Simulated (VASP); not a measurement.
BeZn3Te4, 8 atoms in the cell. It takes space group I-42m (No. 121, tetragonal). The conventional cell has a = 6.038 Å, b = 6.038 Å, c = 12.087 Å, α = 90.00°, β = 90.00°, γ = 90.00°. Within 3.3 Å of Be (site symmetry -42m) lie 4 Te at 2.47 Å. Within 3.5 Å of Zn (site symmetry -4) lie 4 Te at 2.66 Å. Within 3.5 Å of Zn (site symmetry -42m) lie 4 Te at 2.68 Å. Within 3.3 Å of Te (site symmetry m) lie 1 Be at 2.47 Å and 3 Zn at 2.66 to 2.68 Å. 

* Program: VASP 6.6.1
* Task: single point
* Functional: PBE
* Potentials or basis: VASP PAW PBE potentials, release 64 (Be, Zn, Te)
* Cutoff: 520 eV
* k mesh: 4 × 4 × 4
* Occupations: gaussian, width 0.2 eV
* Spin: no spin polarisation
* Dipole correction: no
* Further INCAR settings: ALGO = Normal; EDIFF = 1e-07; NBANDS = 41

Potentials or basis: VASP PAW PBE potentials, release 64 (Be, Zn, Te).

Launch:

```sh
$ cat potpaw_PBE.64/Be/POTCAR potpaw_PBE.64/Zn/POTCAR potpaw_PBE.64/Te/POTCAR > POTCAR
$ mpirun -np 1 vasp_std > vasp.out
```

Hardware: 1 thread of AMD EPYC 7R13 Processor (Zen 3), on a shared host.

Task: How long does it take, and how much memory?

Result: Wall time 2.8 min on 1 thread of AMD EPYC 7R13 Processor (Zen 3), with other jobs on the host, peak memory 0.45 GiB. Counts: scf iterations 17, k points 13.
